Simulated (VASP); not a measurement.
# Ni (Fm-3m) in VASP: notebook

Ni is run at these levels: r2SCAN; tasks: single point.

All numbers are computed with VASP 6.6.1; they aren't measurements. Logs are shortened: lines on timing, memory, paths and dates and some standing lists are left out, and cuts for length are marked.

### Step 1. The cell of the first run

The structure is cubic, space group Fm-3m (No. 225). Conventional cell: a = 3.551 Å, b = 3.551 Å, c = 3.551 Å, α = 90.00°, β = 90.00°, γ = 90.00°. Ni (site symmetry m-3m) has 12 Ni at 2.51 Å within 3.3 Å.

### Step 2. Single point, r2SCAN

POSCAR

```
Ni
1.0
    0.0000000000      1.7756500000      1.7756500000
    1.7756500000      0.0000000000      1.7756500000
    1.7756500000      1.7756500000      0.0000000000
Ni
1
Direct
    0.0000000000      0.0000000000      0.0000000000
```

INCAR.step1

```
SYSTEM = Ni
PREC     = Accurate       ! precision mode
ENCUT    = 520            ! plane-wave cutoff, eV
ISMEAR   = -1             ! smearing method
SIGMA    = 0.1            ! smearing width, eV
LREAL    = .False.        ! projectors in reciprocal space
LASPH    = .True.         ! aspherical terms in the spheres
NELM     = 80             ! most SCF steps
NBANDS   = 11             ! bands
GGA      = PE             ! functional
ALGO     = Normal         ! electronic algorithm
EDIFF    = 1E-4           ! SCF threshold, eV
LWAVE    = .True.         ! write WAVECAR
LCHARG   = .False.        ! write CHGCAR
```

INCAR.step2

```
SYSTEM = Ni
PREC     = Accurate       ! precision mode
ENCUT    = 520            ! plane-wave cutoff, eV
EDIFF    = 1E-6           ! SCF threshold, eV
ISMEAR   = -1             ! smearing method
SIGMA    = 0.1            ! smearing width, eV
LREAL    = .False.        ! projectors in reciprocal space
LASPH    = .True.         ! aspherical terms in the spheres
NELM     = 80             ! most SCF steps
ALGO     = Normal         ! electronic algorithm
ISIF     = 2              ! what is computed and relaxed
LWAVE    = .False.        ! write WAVECAR
LCHARG   = .False.        ! write CHGCAR
METAGGA  = R2SCAN         ! meta-GGA
LMIXTAU  = .True.       
NBANDS   = 11             ! bands
ISTART   = 1
```

KPOINTS

```
regular mesh
0
Gamma
  13 13 13
  0 0 0
```

Potentials or basis: VASP PAW PBE potentials, release 64 (Ni).

Command:

```bash
$ cat potpaw_PBE.64/Ni/POTCAR > POTCAR
$ cp INCAR.step1 INCAR
$ mpirun -np 1 vasp_std > vasp.out
$ cp INCAR.step2 INCAR
$ mpirun -np 1 vasp_std > vasp.out
```

OUTCAR:

```text
SYSTEM = Ni
   PREC = Accurate
   ENCUT = 520
   EDIFF = 1E-6
   ISMEAR = -1
   LREAL = .False.
   LASPH = .True.
   NELM = 80
   ISIF = 2
   METAGGA = R2SCAN
   ISTART = 1

 ion  position               nearest neighbor table
   1  0.000  0.000  0.000-

  LATTYP: Found a face centered cubic cell.
 ALAT       =     3.5513000000

  Lattice vectors:

 A1 = (   0.0000000000,   1.7756500000,   1.7756500000)
 A2 = (   1.7756500000,   0.0000000000,   1.7756500000)
 A3 = (   1.7756500000,   1.7756500000,   0.0000000000)

Analysis of symmetry for initial positions (statically):
=====================================================================
 Subroutine PRICEL returns:
 Original cell was already a primitive cell.

 Routine SETGRP: Setting up the symmetry group for a
 face centered cubic supercell.

 Subroutine GETGRP returns: Found 48 space group operations
 (whereof 48 operations were pure point group operations)
 out of a pool of 48 trial point group operations.

The static configuration has the point symmetry O_h .

Analysis of symmetry for dynamics (positions and initial velocities):
=====================================================================
 Subroutine PRICEL returns:
 Original cell was already a primitive cell.

 Routine SETGRP: Setting up the symmetry group for a
 face centered cubic supercell.

 Subroutine GETGRP returns: Found 48 space group operations
 (whereof 48 operations were pure point group operations)
 out of a pool of 48 trial point group operations.

The dynamic configuration has the point symmetry O_h .

 Subroutine INISYM returns: Found 48 space group operations
 (whereof 48 operations are pure point group operations),
 and found     1 'primitive' translations

----------------------------------------------------------------------------------------

                                     Primitive cell

  volume of cell :      11.1970

  direct lattice vectors                    reciprocal lattice vectors
     0.000000000  1.775650000  1.775650000    -0.281587024  0.281587024  0.281587024
     1.775650000  0.000000000  1.775650000     0.281587024 -0.281587024  0.281587024
     1.775650000  1.775650000  0.000000000     0.281587024  0.281587024 -0.281587024

  length of vectors
     2.511148312  2.511148312  2.511148312     0.487723033  0.487723033  0.487723033

  position of ions in fractional coordinates (direct lattice)
     0.000000000  0.000000000  0.000000000

  ion indices of the primitive-cell ions
   primitive index   ion index
                 1           1

----------------------------------------------------------------------------------------

 KPOINTS: regular mesh

Automatic generation of k-mesh.
 Grid dimensions read from file:
 generate k-points for:   13   13   13

 Generating k-lattice:

  Cartesian coordinates                     Fractional coordinates (reciprocal lattice)
    -0.021660540  0.021660540  0.021660540     0.076923077  0.000000000  0.000000000
     0.021660540 -0.021660540  0.021660540     0.000000000  0.076923077  0.000000000
     0.021660540  0.021660540 -0.021660540     0.000000000  0.000000000  0.076923077

  Length of vectors
     0.037517156  0.037517156  0.037517156

  Shift w.r.t. Gamma in fractional coordinates (k-lattice)
     0.000000000  0.000000000  0.000000000

 Subroutine IBZKPT returns following result:
 ===========================================

 Found     84 irreducible k-points:

 Following reciprocal coordinates:
            Coordinates               Weight
  0.000000  0.000000  0.000000      1.000000
  0.076923  0.000000  0.000000      8.000000
  0.153846  0.000000  0.000000      8.000000
  0.230769  0.000000  0.000000      8.000000
  0.307692  0.000000  0.000000      8.000000
  0.384615  0.000000  0.000000      8.000000
[... 16 lines left out ...]
  0.384615  0.153846  0.000000     24.000000
  0.461538  0.153846  0.000000     24.000000
 [... further k-points ...]
   k-points           NKPTS =     84   k-points in BZ     NKDIM =     84   number of bands    NBANDS=     11
   number of dos      NEDOS =    301   number of ions     NIONS =      1
   total plane-waves  NPLWV =   8000
   dimension x,y,z NGX =    20 NGY =   20 NGZ =   20
   dimension x,y,z NGXF=    40 NGYF=   40 NGZF=   40
   ions per type =               1
   NGX,Y,Z   is equivalent  to a cutoff of  13.24, 13.24, 13.24 a.u.
   NGXF,Y,Z  is equivalent  to a cutoff of  26.48, 26.48, 26.48 a.u.
 SYSTEM =  Ni
   PREC   = accura    normal or accurate (medium, high low for compatibility)
   ISTART =      1    job   : 0-new  1-cont  2-samecut
   ICHARG =      0    charge: 1-file 2-atom 10-const
   ISPIN  =      1    spin polarized calculation?
   LNONCOLLINEAR =      F non collinear calculations
   LSORBIT =      F    spin-orbit coupling
   LASPH  =      T    aspherical Exc in radial PAW
   ENCUT  =  520.0 eV  38.22 Ry    6.18 a.u.   4.67  4.67  4.67*2*pi/ulx,y,z
   NELM   =     80;   NELMIN=  2; NELMDL=  0     # of ELM steps
   EDIFF  = 0.1E-05   stopping-criterion for ELM
   LREAL  =      F    real-space projection
   EDIFFG = 0.1E-04   stopping-criterion for IOM
   NSW    =      0    number of steps for IOM
   IBRION =     -1    ionic relax: 0-MD 1-quasi-New 2-CG
   NFREE  =      0    steps in history (QN), initial steepest desc. (CG)
   ISIF   =      2    stress and relaxation
   ISYM   =      2    0-nonsym 1-usesym 2-fastsym
   POTIM  = 0.5000    time-step for ionic-motion
   TEBEG  =    0.0;   TEEND  =   0.0 temperature during run
   PSTRESS=    0.0 pullay stress
   NELECT =      10.0000    total number of electrons
   NUPDOWN=      -1.0000    fix difference up-down
   EMIN   =  10.00;   EMAX   =-10.00  energy-range for DOS
   EFERMI =   0.00;   METHOD = LEGACY
   ISMEAR =    -1;   SIGMA  =   0.10  broadening in eV -4-tet -1-fermi 0-gaus
   EFERMI_NEDOS =   21; number of points for ismear=-14 and -15
   IALGO  =     38    algorithm
   IMIX   =      4    mixing-type and parameters
     AMIX     =   0.40;   BMIX     =  1.00
     AMIX_MAG =   1.60;   BMIX_MAG =  1.00
  volume/ion in A,a.u.               =      11.20        75.56
  Fermi-wavevector in a.u.,A,eV,Ry     =   1.576549  2.979246 33.817371  2.485507
  Thomas-Fermi vector in A             =   2.677365
   LORBIT       =      0    0 simple, 1 ext, 2 COOP (PROOUT), +10 PAW based schemes
   METAGGA = R2SCAN    functional components
   LHFCALC =     F    Hartree Fock is set to
   AEXX    =    0.0000 exact exchange contribution
   IVDW    =     0    specifies the selected vdW correction
   LEPSILON=     F    determine dielectric tensor
   LRPA    =     F    only Hartree local field effects (RPA)
 non-spin polarized calculation
  energy-cutoff  :      520.00
  volume of cell :       11.20
 maximum number of plane-waves:       310
   NGX =  9   NGY =  9   NGZ =  9

 number of electron      10.0000007 magnetization

 Free energy of the ion-electron system (eV)
  ---------------------------------------------------
  ext. energy  EPLUGINS =         0.00000000
  ---------------------------------------------------
  free energy    TOTEN  =       -11.83779050 eV

  energy without entropy =      -11.74946501  energy(sigma->0) =      -11.79362776

 E-fermi :   8.5906     XC(G=0): -14.1570

 val. band max:        8.5834270193   @ k =  -0.4615   0.3077   0.0000
 cond. band min:       8.5927058591   @ k =  -0.3846   0.3846   0.0769
 fundamental gap:      0.0092788398
 Fermi energy:         8.5906117268

 k-point     1 :       0.0000    0.0000    0.0000
  band No.  band energies     occupation
      1      -0.3772      2.00000
      2       6.7751      2.00000
      3       6.7751      2.00000
      4       6.7751      2.00000
      5       7.7705      1.99945
      6       7.7705      1.99945
      7      33.0704      0.00000
      8      37.1690      0.00000
      9      37.1690      0.00000
     10      37.1690      0.00000
     11      39.8333      0.00000

 k-point     2 :       0.0769    0.0000    0.0000
  band No.  band energies     occupation
      1      -0.1420      2.00000
      2       6.7127      2.00000
      3       6.8256      2.00000
      4       6.8256      2.00000
      5       7.7500      1.99955
      6       7.7500      1.99955
      7      32.1210      0.00000
      8      34.8798      0.00000
      9      36.5787      0.00000
     10      36.5787      0.00000
     11      40.6938      0.00000

 k-point     3 :       0.1538    0.0000    0.0000
  band No.  band energies     occupation
      1       0.5447      2.00000
      2       6.5580      2.00000
      3       6.9315      2.00000
      4       6.9315      2.00000
      5       7.7322      1.99963
      6       7.7323      1.99963
      7      28.5663      0.00000
      8      33.9678      0.00000
      9      35.6813      0.00000
     10      35.6813      0.00000
     11      41.2791      0.00000

 k-point     4 :       0.2308    0.0000    0.0000
  band No.  band energies     occupation
      1       1.6107      2.00000
      2       6.4112      2.00000
      3       6.9643      2.00000
      4       6.9643      2.00000
      5       7.8371      1.99893
      6       7.8372      1.99893
      7      24.5370      0.00000
      8      33.3755      0.00000
      9      34.9664      0.00000
     10      34.9664      0.00000
     11      40.9757      0.00000
[... 239 lines left out ...]
 k-point    22 :       0.3077    0.1538    0.0000
  band No.  band energies     occupation
      1       2.7098      2.00000
      2       6.0086      2.00000
      3       6.8528      2.00000
      4       7.2699      2.00000
      5       7.9697      1.99599
      6       8.2073      1.95764
      7      23.8280      0.00000
      8      29.9166      0.00000
      9      30.5172      0.00000
     10      33.1358      0.00000
     11      39.1185      0.00000

 k-point    23 :       0.3846    0.1538    0.0000
  band No.  band energies     occupation
      1       3.8218      2.00000
      2       6.0188      2.00000
      3       6.6568      2.00000
      4       7.1864      2.00000
      5       8.4290      1.66841
      6       8.7038      0.48755
      7      20.1345      0.00000
      8      29.2876      0.00000
      9      29.5929      0.00000
     10      32.3326      0.00000
     11      41.9405      0.00000

 k-point    24 :       0.4615    0.1538    0.0000
  band No.  band energies     occupation
      1       4.4985      2.00000
      2       6.1763      2.00000
      3       6.7068      2.00000
      4       7.0819      2.00000
      5       8.5554      1.17410
      6       9.8319      0.00001
      7      16.9352      0.00000
      8      28.0048      0.00000
      9      29.7970      0.00000
     10      31.9378      0.00000
     11      42.1135      0.00000

 [... further k-points ...]
[... 5 lines left out ...]
  --------------------------------------------------------------------------------------
  -------------------------------------------------------------------------------------
  Total       -0.9197637     -0.9197637     -0.9197637      0.0000000      0.0000000      0.0000000
  in kB     -131.6087425   -131.6087425   -131.6087425      0.0000000      0.0000000      0.0000000
  external PRESSURE =    -131.6087425 kB  Pullay stress =       0.0000000 kB

 VOLUME and BASIS-vectors are now :
 -----------------------------------------------------------------------------
  energy-cutoff  :      520.00
  volume of cell :       11.20
      direct lattice vectors                 reciprocal lattice vectors
     0.000000000  1.775650000  1.775650000    -0.281587024  0.281587024  0.281587024
     1.775650000  0.000000000  1.775650000     0.281587024 -0.281587024  0.281587024
     1.775650000  1.775650000  0.000000000     0.281587024  0.281587024 -0.281587024

 POSITION                                       TOTAL-FORCE (eV/Angst)
 -----------------------------------------------------------------------------------
      0.00000      0.00000      0.00000        -0.000000     -0.000000     -0.000000
 -----------------------------------------------------------------------------------
    total drift:                                0.000000     -0.000000      0.000000

  FREE ENERGIE OF THE ION-ELECTRON SYSTEM (eV)
  ---------------------------------------------------
  free  energy   TOTEN  =       -11.8377905039 eV

  energy  without entropy=      -11.7494650063  energy(sigma->0) =      -11.79362776
```

Run time: 20 s. Hardware: 1 thread of Intel Xeon 6975P-C (Granite Rapids), shared host; peak memory 0.13 GiB.

What came out:

* Free energy: -11.8378 eV
* Pressure: -13.2 GPa
* Band gap on the k mesh: zero (band 5 reaches 8.72 eV, above the bottom of band 6 at 7.73 eV)

Levels at points of the mesh, in eV from the Fermi level:
```csv
k point,band 1,band 2,band 3,band 4,band 5,band 6,band 7,band 8,band 9,band 10
"(0.00, 0.00, 0.00)",-8.97,-1.82,-1.82,-1.82,-0.82,-0.82,24.48,28.58,28.58,28.58
```

Caveat: the PAW data sets were made with another functional, which shifts forces and pressure a little; the run has no spin polarisation.

### Step 3. Single point, r2SCAN

POSCAR is that of step 2.

INCAR.step1

```
PREC = Accurate
ENCUT = 520
ISMEAR = -1
SIGMA = 0.1
LREAL = F
LASPH = T
NELM = 80
NBANDS = 11
GGA = PE
ALGO = Normal
EDIFF = 1E-4
LWAVE = T
LCHARG = F
```

INCAR.step2

```
PREC = Accurate
ENCUT = 520
EDIFF = 1E-6
ISMEAR = -1
SIGMA = 0.1
LREAL = F
LASPH = T
NELM = 80
ALGO = Normal
ISIF = 2
LWAVE = F
LCHARG = F
METAGGA = R2SCAN
LMIXTAU = T
NBANDS = 11
ISTART = 1
```

KPOINTS

```
regular mesh
0
Gamma
  13 13 13
```

Potentials or basis: VASP PAW PBE potentials, release 64 (Ni).

Command:

```bash
$ cat potpaw_PBE.64/Ni/POTCAR > POTCAR
$ cp INCAR.step1 INCAR
$ mpirun -np 1 vasp_std > vasp.out
$ cp INCAR.step2 INCAR
$ mpirun -np 1 vasp_std > vasp.out
```

Run time: 20 s. Hardware: 1 thread of Intel Xeon 6975P-C (Granite Rapids), shared host; peak memory 0.13 GiB.

Results (log left out):

- Free energy: -11.8378 eV
- Pressure: -13.2 GPa
- Band gap on the k mesh: zero (band 5 reaches 8.72 eV, above the bottom of band 6 at 7.73 eV)

Levels at points of the mesh, in eV from the Fermi level:
```
           k point  band 1  band 2  band 3  band 4  band 5  band 6  band 7  band 8  band 9  band 10
(0.00, 0.00, 0.00)   -8.97   -1.82   -1.82   -1.82   -0.82   -0.82   24.48   28.58   28.58    28.58
```

Caveat: the PAW data sets were made with another functional, which shifts forces and pressure a little; the run has no spin polarisation. Spin polarisation is off, so any magnetic state and its effect on volume and gap are missing.

### Step 4. Single point, r2SCAN

POSCAR is that of step 3.

INCAR.step1

```
PREC     = Accurate       # precision mode
ENCUT    = 660            # plane-wave cutoff, eV
ISMEAR   = -1             # smearing method
SIGMA    = 0.1            # smearing width, eV
LREAL    = F              # projectors in reciprocal space
LASPH    = T              # aspherical terms in the spheres
NELM     = 120            # most SCF steps
NBANDS   = 11             # bands
GGA      = PE             # functional
ALGO     = Normal         # electronic algorithm
EDIFF    = 1E-5           # SCF threshold, eV
LWAVE    = T              # write WAVECAR
LCHARG   = F              # write CHGCAR
GGA_COMPAT= F
```

INCAR.step2

```
PREC     = Accurate       # precision mode
ENCUT    = 660            # plane-wave cutoff, eV
EDIFF    = 1E-6           # SCF threshold, eV
ISMEAR   = -1             # smearing method
SIGMA    = 0.1            # smearing width, eV
LREAL    = F              # projectors in reciprocal space
LASPH    = T              # aspherical terms in the spheres
NELM     = 120            # most SCF steps
ALGO     = Normal         # electronic algorithm
ISIF     = 2              # what is computed and relaxed
LWAVE    = F              # write WAVECAR
LCHARG   = F              # write CHGCAR
METAGGA  = R2SCAN         # meta-GGA
LMIXTAU  = T            
NBANDS   = 11             # bands
ISTART   = 1            
GGA_COMPAT= F
```

KPOINTS

```
regular mesh
0
Gamma
  7 7 7
```

Potentials or basis: VASP PAW PBE potentials, release 64 (Ni).

Command:

```bash
$ cat potpaw_PBE.64/Ni/POTCAR > POTCAR
$ cp INCAR.step1 INCAR
$ mpirun -np 1 vasp_std > vasp.out
$ cp INCAR.step2 INCAR
$ mpirun -np 1 vasp_std > vasp.out
```

OUTCAR:

```text
PREC = Accurate
   ENCUT = 660
   EDIFF = 1E-6
   ISMEAR = -1
   LREAL = F
   LASPH = T
   NELM = 120
   ISIF = 2
   METAGGA = R2SCAN
   ISTART = 1

 ion  position               nearest neighbor table
   1  0.000  0.000  0.000-

  LATTYP: Found a face centered cubic cell.
 ALAT       =     3.5513000000

  Lattice vectors:

 A1 = (   0.0000000000,   1.7756500000,   1.7756500000)
[... 452 lines left out ...]
      8      19.3689      0.00000
      9      22.8374      0.00000
     10      35.9801      0.00000
     11      42.4633      0.00000

------------------------ aborting loop because EDIFF is reached ----------------------------------------

  FORCE on cell =-STRESS in cart. coord.  units (eV):
  Direction    XX          YY          ZZ          XY          YZ          ZX
  --------------------------------------------------------------------------------------
  -------------------------------------------------------------------------------------
  Total       -0.9588310     -0.9588310     -0.9588310     -0.0000000      0.0000000      0.0000000
  in kB     -137.1988720   -137.1988720   -137.1988720     -0.0000000      0.0000000      0.0000000
  external PRESSURE =    -137.1988720 kB  Pullay stress =       0.0000000 kB

 VOLUME and BASIS-vectors are now :
 -----------------------------------------------------------------------------
  energy-cutoff  :      660.00
  volume of cell :       11.20
      direct lattice vectors                 reciprocal lattice vectors
     0.000000000  1.775650000  1.775650000    -0.281587024  0.281587024  0.281587024
     1.775650000  0.000000000  1.775650000     0.281587024 -0.281587024  0.281587024
     1.775650000  1.775650000  0.000000000     0.281587024  0.281587024 -0.281587024

 POSITION                                       TOTAL-FORCE (eV/Angst)
 -----------------------------------------------------------------------------------
      0.00000      0.00000      0.00000         0.000000     -0.000000     -0.000000
 -----------------------------------------------------------------------------------
    total drift:                               -0.000000     -0.000000     -0.000000

  FREE ENERGIE OF THE ION-ELECTRON SYSTEM (eV)
  ---------------------------------------------------
  free  energy   TOTEN  =       -11.8490035647 eV

  energy  without entropy=      -11.7680475335  energy(sigma->0) =      -11.80852555
```

It took 19 s on 1 thread of AMD EPYC 7R43 (Zen 3), shared host; peak memory 0.11 GiB.

What came out:

```
Free energy            : -11.8490 eV
Pressure               : -13.7 GPa
Band gap on the k mesh : zero (band 5 reaches 8.67 eV, above the bottom of band 6 at 7.74 eV)
```

Levels at points of the mesh, in eV from the Fermi level:
| k point | band 2 | band 3 | band 4 | band 5 | band 6 | band 7 | band 8 | band 9 |
| --- | --- | --- | --- | --- | --- | --- | --- | --- |
| (0.00, 0.00, 0.00) | -1.83 | -1.83 | -1.83 | -0.84 | -0.84 | 24.45 | 28.55 | 28.55 |

Caveat: the k points lie up to 0.44 Å⁻¹ apart; the PAW data sets were made with another functional, which shifts forces and pressure a little; the run has no spin polarisation. Spin polarisation is off, so any magnetic state and its effect on volume and gap are missing.
